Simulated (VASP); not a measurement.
BP: elastic constants with PBEsol

BP:

```xyz
2
Lattice="0.0000 2.2473 2.2473 2.2473 0.0000 2.2473 2.2473 2.2473 0.0000" Properties=species:S:1:pos:R:3 pbc="T T T"
B     0.0000    0.0000    0.0000
P     3.3709    3.3709    3.3709
```

* Program: VASP 6.6.1
* Task: elastic constants
* Functional: PBEsol
* Potentials or basis: VASP PAW PBE potentials, release 64 (B, P)
* Cutoff: 600 eV
* k mesh: 10 × 10 × 10
* Occupations: gaussian, width 0.01 eV
* Spin: no spin polarisation
* Dipole correction: no
* Ions in elastic constants: relaxed
* Further INCAR settings: ALGO = Normal; EDIFF = 1e-08; NBANDS = 11; IBRION = 6; POTIM = 0.015; NSW = 1; ISIF = 3

```
Elastic constants C11, C12, C44                         : 360, 91, 194 GPa
Voigt bulk modulus                                      : 181 GPa
Highest phonon frequency at Γ, LO-TO splitting left out : 825 cm⁻¹
```

Phonon frequencies in cm⁻¹ (negative: imaginary):
| q point | frequencies |
| --- | --- |
| (0.000, 0.000, 0.000) | 0 0 0 825 825 825 |

Elastic tensor in Voigt notation (GPa, in the Cartesian axes of the cell as first typed):
```
360  91  91   0   0   0
 91 360  91   0   0   0
 91  91 360   0   0   0
  0   0   0 194   0   0
  0   0   0   0 194   0
  0   0   0   0   0 194
```

Clamped-ion elastic tensor (GPa):
```
360  91  91   0   0   0
 91 360  91   0   0   0
 91  91 360   0   0   0
  0   0   0 221   0   0
  0   0   0   0 221   0
  0   0   0   0   0 221
```

It took 8.1 min on 1 thread of Intel(R) Xeon(R) Platinum 8488C (Sapphire Rapids), with other jobs on the host, peak memory 0.27 GiB.

Pressure term: the cell is under a pressure of 3.1 GPa, the mean of the first three numbers on OUTCAR's first "in kB" line. VASP's IBRION = 6 tables leave the pressure out of the nine constants of the upper-left block (C11, C12, …, C33). This is a convention, and it matters only for a stressed cell: the moduli and the test of stability need the slopes of stress against strain, which include it. So 3.1 GPa was added to those nine, and the others, such as C44, are unchanged. That makes C11 360 GPa in place of 357, and the Voigt bulk modulus 181 GPa in place of 178.

Caveat: the cell is under stress, which shifts elastic constants; the PAW data sets were made with another functional, which shifts forces and pressure a little.
